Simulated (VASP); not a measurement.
# TaS2 in VASP: single point with PBEsol+D3(BJ)

Aim: the single point of TaS2 with PBEsol+D3(BJ).

Everything below comes from runs of VASP 6.6.1. Logs are shortened: lines on timing, memory, paths and dates and some standing lists are left out, and cuts for length are marked.

## (1) The cell of the first run

The cell holds a slab with vacuum, 3 atoms: a = 3.181 Å, b = 3.181 Å, c = 24.520 Å, α = 90.00°, β = 90.00°, γ = 120.00°.

## (2) Single point, PBEsol+D3(BJ)

INCAR

```
SYSTEM = TaS2
PREC     = Accurate       ! precision mode
ENCUT    = 400            ! plane-wave cutoff, eV
EDIFF    = 1E-6           ! SCF threshold, eV
ISMEAR   = 0              ! smearing method
SIGMA    = 0.04           ! smearing width, eV
LREAL    = .FALSE.        ! projectors in reciprocal space
LASPH    = .TRUE.         ! aspherical terms in the spheres
NELM     = 120            ! most SCF steps
ALGO     = Normal         ! electronic algorithm
ISIF     = 2              ! what is computed and relaxed
LWAVE    = .FALSE.        ! write WAVECAR
LCHARG   = .FALSE.        ! write CHGCAR
LDIPOL   = .TRUE.       
IDIPOL   = 3            
DIPOL    = 0.5 0.5 0.378
GGA      = PS             ! functional
IVDW     = 12             ! dispersion correction
NBANDS   = 18             ! bands
GGA_COMPAT= .FALSE.      
NELMDL   = -8
```

KPOINTS

```
regular mesh
0
G
  12 12 1
  0 0 0
```

POSCAR

```
TaS2
1.0
    3.1813366472      0.0000000000      0.0000000000
   -1.5906683236      2.7551183544      0.0000000000
    0.0000000000      0.0000000000     24.5200000000
S Ta
2 1
Direct
    0.6666666667      0.3333333333      0.3131544894
    0.6666666667      0.3333333333      0.4430586116
    0.3333333333      0.6666666667      0.3783291104
```

Potentials or basis: VASP PAW PBE potentials, release 64 (S, Ta_pv).

Command:

```bash
> cat potpaw_PBE.64/S/POTCAR potpaw_PBE.64/Ta_pv/POTCAR > POTCAR
> mpirun -np 1 vasp_std > vasp.out
```

OUTCAR:

```text
SYSTEM = TaS2
   PREC = Accurate
   ENCUT = 400
   EDIFF = 1E-6
   ISMEAR = 0
   LREAL = .FALSE.
   LASPH = .TRUE.
   NELM = 120
   ISIF = 2
   GGA = PS
   IVDW = 12
   NELMDL = -8
 IVDW          = 12

 ion  position               nearest neighbor table
   1  0.667  0.333  0.313-   3 2.43   3 2.43   3 2.43
   2  0.667  0.333  0.443-   3 2.43   3 2.43   3 2.43
   3  0.333  0.667  0.378-   2 2.43   2 2.43   2 2.43   1 2.43   1 2.43   1 2.43

  LATTYP: Found a hexagonal cell.
 ALAT       =     3.1813366472
 C/A-ratio  =     7.7074521559

  Lattice vectors:

 A1 = (   3.1813366472,   0.0000000000,   0.0000000000)
 A2 = (  -1.5906683236,   2.7551183544,   0.0000000000)
 A3 = (   0.0000000000,   0.0000000000,  24.5200000000)

Analysis of symmetry for initial positions (statically):
=====================================================================
 Subroutine PRICEL returns:
 Original cell was already a primitive cell.

 Routine SETGRP: Setting up the symmetry group for a
 hexagonal supercell.

 Subroutine GETGRP returns: Found  6 space group operations
 (whereof  6 operations were pure point group operations)
 out of a pool of 24 trial point group operations.

The static configuration has the point symmetry C_3v.

Analysis of symmetry for dynamics (positions and initial velocities):
=====================================================================
 Subroutine PRICEL returns:
 Original cell was already a primitive cell.

 Routine SETGRP: Setting up the symmetry group for a
 hexagonal supercell.

 Subroutine GETGRP returns: Found  6 space group operations
 (whereof  6 operations were pure point group operations)
 out of a pool of 24 trial point group operations.

The dynamic configuration has the point symmetry C_3v.

 Subroutine INISYM returns: Found  6 space group operations
 (whereof  6 operations are pure point group operations),
 and found     1 'primitive' translations

----------------------------------------------------------------------------------------

                                     Primitive cell

  volume of cell :     214.9168

  direct lattice vectors                    reciprocal lattice vectors
     3.181336647  0.000000000  0.000000000     0.314333285  0.181480407  0.000000000
    -1.590668324  2.755118354  0.000000000     0.000000000  0.362960814  0.000000000
     0.000000000  0.000000000 24.520000000     0.000000000  0.000000000  0.040783034

  length of vectors
     3.181336647  3.181336647 24.520000000     0.362960814  0.362960814  0.040783034

  position of ions in fractional coordinates (direct lattice)
     0.666666667  0.333333333  0.313154489
     0.666666667  0.333333333  0.443058612
     0.333333333  0.666666667  0.378329110

  ion indices of the primitive-cell ions
   primitive index   ion index
                 1           1
                 2           2
                 3           3

----------------------------------------------------------------------------------------

 KPOINTS: regular mesh

Automatic generation of k-mesh.
 Grid dimensions read from file:
 generate k-points for:   12   12    1

 Generating k-lattice:

  Cartesian coordinates                     Fractional coordinates (reciprocal lattice)
     0.026194440  0.015123367  0.000000000     0.083333333  0.000000000  0.000000000
     0.000000000  0.030246734  0.000000000     0.000000000  0.083333333  0.000000000
     0.000000000  0.000000000  0.040783034     0.000000000  0.000000000  1.000000000

  Length of vectors
     0.030246734  0.030246734  0.040783034

  Shift w.r.t. Gamma in fractional coordinates (k-lattice)
     0.000000000  0.000000000  0.000000000

 Subroutine IBZKPT returns following result:
 ===========================================

 Found     19 irreducible k-points:

 Following reciprocal coordinates:
            Coordinates               Weight
  0.000000  0.000000  0.000000      1.000000
  0.083333 -0.000000  0.000000      6.000000
  0.166667 -0.000000  0.000000      6.000000
  0.250000  0.000000  0.000000      6.000000
  0.333333  0.000000  0.000000      6.000000
  0.416667  0.000000  0.000000      6.000000
[... 11 lines left out ...]
  0.333333  0.250000  0.000000     12.000000
  0.333333  0.333333  0.000000      2.000000
   k-points           NKPTS =     19   k-points in BZ     NKDIM =     19   number of bands    NBANDS=     18
   number of dos      NEDOS =    301   number of ions     NIONS =      3
   total plane-waves  NPLWV =  92160
   dimension x,y,z NGX =    24 NGY =   24 NGZ =  160
   dimension x,y,z NGXF=    48 NGYF=   48 NGZF=  320
   ions per type =               2   1
   NGX,Y,Z   is equivalent  to a cutoff of  12.54, 12.54, 10.85 a.u.
   NGXF,Y,Z  is equivalent  to a cutoff of  25.08, 25.08, 21.70 a.u.
 SYSTEM =  TaS2
   PREC   = accura    normal or accurate (medium, high low for compatibility)
   ISTART =      0    job   : 0-new  1-cont  2-samecut
   ICHARG =      2    charge: 1-file 2-atom 10-const
   ISPIN  =      1    spin polarized calculation?
   LNONCOLLINEAR =      F non collinear calculations
   LSORBIT =      F    spin-orbit coupling
   LASPH  =      T    aspherical Exc in radial PAW
   ENCUT  =  400.0 eV  29.40 Ry    5.42 a.u.   5.19  5.19 39.99*2*pi/ulx,y,z
   NELM   =    120;   NELMIN=  2; NELMDL= -8     # of ELM steps
   EDIFF  = 0.1E-05   stopping-criterion for ELM
   LREAL  =      F    real-space projection
   EDIFFG = 0.1E-04   stopping-criterion for IOM
   NSW    =      0    number of steps for IOM
   IBRION =     -1    ionic relax: 0-MD 1-quasi-New 2-CG
   NFREE  =      0    steps in history (QN), initial steepest desc. (CG)
   ISIF   =      2    stress and relaxation
   ISYM   =      2    0-nonsym 1-usesym 2-fastsym
   POTIM  = 0.5000    time-step for ionic-motion
   TEBEG  =    0.0;   TEEND  =   0.0 temperature during run
   PSTRESS=    0.0 pullay stress
   NELECT =      23.0000    total number of electrons
   NUPDOWN=      -1.0000    fix difference up-down
   EMIN   =  10.00;   EMAX   =-10.00  energy-range for DOS
   EFERMI =   0.00;   METHOD = LEGACY
   ISMEAR =     0;   SIGMA  =   0.04  broadening in eV -4-tet -1-fermi 0-gaus
   EFERMI_NEDOS =   21; number of points for ismear=-14 and -15
   IALGO  =     38    algorithm
   IMIX   =      4    mixing-type and parameters
     AMIX     =   0.40;   BMIX     =  1.00
     AMIX_MAG =   1.60;   BMIX_MAG =  1.00
  volume/ion in A,a.u.               =      71.64       483.44
  Fermi-wavevector in a.u.,A,eV,Ry     =   0.777250  1.468789  8.219516  0.604117
  Thomas-Fermi vector in A             =   1.879898
   LORBIT       =      0    0 simple, 1 ext, 2 COOP (PROOUT), +10 PAW based schemes
   GGA     = PS    functional components
   LHFCALC =     F    Hartree Fock is set to
   AEXX    =    0.0000 exact exchange contribution
   IVDW    =    12    specifies the selected vdW correction
   LEPSILON=     F    determine dielectric tensor
   LRPA    =     F    only Hartree local field effects (RPA)
 non-spin polarized calculation
 Gauss-broadening in eV      SIGMA  =   0.04
  energy-cutoff  :      400.00
  volume of cell :      214.92
 maximum number of plane-waves:      3925
 NGX is ok and might be reduce to    24
   NGX = 11   NGY = 11   NGZ = 79

 dipolmoment           0.000000      0.000000      0.000523 electrons x Angstroem

 number of electron      23.0000004 magnetization

 dipolmoment           0.000000      0.000000     -0.001301 electrons x Angstroem

 Free energy of the ion-electron system (eV)
  ---------------------------------------------------
  ext. energy  EPLUGINS =         0.00000000
  ---------------------------------------------------
  free energy    TOTEN  =       -24.46404982 eV

  energy without entropy =      -24.46203468  energy(sigma->0) =      -24.46304225

 E-fermi :  -3.0914     XC(G=0):  -3.1473

 val. band max:       -3.1208286961   @ k =   0.4167   0.0833   0.0000
 cond. band min:      -2.9399688408   @ k =   0.1667   0.0833   0.0000
 fundamental gap:      0.1808598553
 Fermi energy:        -3.0914062986

 k-point     1 :       0.0000    0.0000    0.0000
  band No.  band energies     occupation
      1     -37.2355      2.00000
      2     -36.9922      2.00000
      3     -36.9922      2.00000
      4     -17.4061      2.00000
      5     -15.7827      2.00000
      6      -9.0573      2.00000
[... 10 lines left out ...]
     17       2.2478      0.00000
     18       2.5419      0.00000

 k-point     2 :       0.0833   -0.0000    0.0000
  band No.  band energies     occupation
      1     -37.2290      2.00000
      2     -37.0263      2.00000
      3     -36.9999      2.00000
      4     -17.2863      2.00000
      5     -15.7427      2.00000
      6      -8.9120      2.00000
[... 10 lines left out ...]
     17       2.5530      0.00000
     18       2.6851      0.00000

 k-point     3 :       0.1667   -0.0000    0.0000
  band No.  band energies     occupation
      1     -37.2110      2.00000
      2     -37.1184      2.00000
      3     -37.0207      2.00000
      4     -16.9464      2.00000
      5     -15.6292      2.00000
      6      -8.5191      2.00000
[... 10 lines left out ...]
     17       3.0279      0.00000
     18       3.0938      0.00000

 k-point     4 :       0.2500    0.0000    0.0000
  band No.  band energies     occupation
      1     -37.2417      2.00000
      2     -37.1864      2.00000
      3     -37.0491      2.00000
      4     -16.4445      2.00000
      5     -15.4625      2.00000
      6      -8.1026      2.00000
[... 10 lines left out ...]
     17       3.6113      0.00000
     18       3.7159      0.00000

 k-point     5 :       0.3333    0.0000    0.0000
  band No.  band energies     occupation
      1     -37.3623      2.00000
      2     -37.1617      2.00000
      3     -37.0772      2.00000
      4     -15.8800      2.00000
      5     -15.2791      2.00000
      6      -8.3756      2.00000
[... 10 lines left out ...]
     17       3.9859      0.00000
     18       4.3911      0.00000

 k-point     6 :       0.4167    0.0000    0.0000
  band No.  band energies     occupation
      1     -37.4489      2.00000
      2     -37.1435      2.00000
      3     -37.0977      2.00000
      4     -15.4056      2.00000
      5     -15.1310      2.00000
      6      -8.9122      2.00000
[... 202 lines left out ...]
 k-point    16 :       0.4167    0.1667    0.0000
  band No.  band energies     occupation
      1     -37.4405      2.00000
      2     -37.1825      2.00000
      3     -37.1311      2.00000
      4     -15.0676      2.00000
      5     -14.9924      2.00000
      6      -8.7148      2.00000
[... 10 lines left out ...]
     17       3.2564      0.00000
     18       5.9874      0.00000

 k-point    17 :       0.2500    0.2500    0.0000
  band No.  band energies     occupation
      1     -37.3909      2.00000
      2     -37.1993      2.00000
      3     -37.1369      2.00000
      4     -15.2406      2.00000
      5     -15.0452      2.00000
      6      -8.2992      2.00000
[... 10 lines left out ...]
     17       4.3681      0.00000
     18       5.3477      0.00000

 k-point    18 :       0.3333    0.2500    0.0000
  band No.  band energies     occupation
      1     -37.3964      2.00000
      2     -37.2484      2.00000
      3     -37.1278      2.00000
      4     -14.9870      2.00000
      5     -14.9392      2.00000
      6      -8.2834      2.00000
[... 10 lines left out ...]
     17       3.8731      0.00000
     18       5.2608      0.00000

 k-point    19 :       0.3333    0.3333    0.0000
  band No.  band energies     occupation
      1     -37.3582      2.00000
      2     -37.3070      2.00000
      3     -37.1245      2.00000
      4     -14.9208      2.00000
      5     -14.8678      2.00000
      6      -8.3724      2.00000
[... 10 lines left out ...]
     17       4.0766      0.00000
     18       4.7564      0.00000

------------------------ aborting loop because EDIFF is reached ----------------------------------------

 vacuum level on the upper side and lower side of the slab       (xc-potential included)        -0.021         0.005

 Edisp (eV)   -0.75704

 E8    (eV) :    -0.5154

  FORCE on cell =-STRESS in cart. coord.  units (eV):
  Direction    XX          YY          ZZ          XY          YZ          ZX
  --------------------------------------------------------------------------------------
  -------------------------------------------------------------------------------------
  Total       3.02272     3.02272     0.05185    -0.00000     0.00000     0.00000
  in kB      22.53398    22.53398     0.38654    -0.00000     0.00000     0.00000
  external pressure =       15.15 kB  Pullay stress =        0.00 kB

 VOLUME and BASIS-vectors are now :
 -----------------------------------------------------------------------------
  energy-cutoff  :      400.00
  volume of cell :      214.92
      direct lattice vectors                 reciprocal lattice vectors
     3.181336647  0.000000000  0.000000000     0.314333285  0.181480407  0.000000000
    -1.590668324  2.755118354  0.000000000     0.000000000  0.362960814  0.000000000
     0.000000000  0.000000000 24.520000000     0.000000000  0.000000000  0.040783034

 POSITION                                       TOTAL-FORCE (eV/Angst)
 -----------------------------------------------------------------------------------
      1.59067      0.91837      7.67855        -0.000000     -0.000000      0.048812
      1.59067      0.91837     10.86380         0.000000      0.000000      0.099196
     -0.00000      1.83675      9.27663        -0.000000      0.000000     -0.148008
 -----------------------------------------------------------------------------------
    total drift:                               -0.000000      0.000000     -0.000071

  FREE ENERGIE OF THE ION-ELECTRON SYSTEM (eV)
  ---------------------------------------------------
  free  energy   TOTEN  =       -25.2210944563 eV

  energy  without entropy=      -25.2190793236  energy(sigma->0) =      -25.22008689

 vacuum level on the upper side and lower side of the slab         2.754         2.781
```

It took 59 s on 1 thread of Intel Xeon 8481C, shared host; peak memory 0.29 GiB.

What came out:

- Free energy: -25.2211 eV
- Largest force: 0.148 eV/Å
- Band gap on the k mesh: zero (an odd number of electrons rules out a gap without spin polarisation)
- Dispersion energy per atom: -0.252 eV

Forces in eV/Å, atoms in the order of the input:
```
S    0.000  0.000  0.049
S    0.000  0.000  0.099
Ta   0.000  0.000 -0.148
```

Caveat: the PAW data sets were made with another functional, which shifts forces and pressure a little; spin-orbit coupling is left out, which moves the levels of the heavy elements; an odd number of electrons without spin polarisation forces a metal; a magnetic or distorted state may lie lower.

The gap in the log of VASP goes by the Fermi energy; the results here count the filled bands.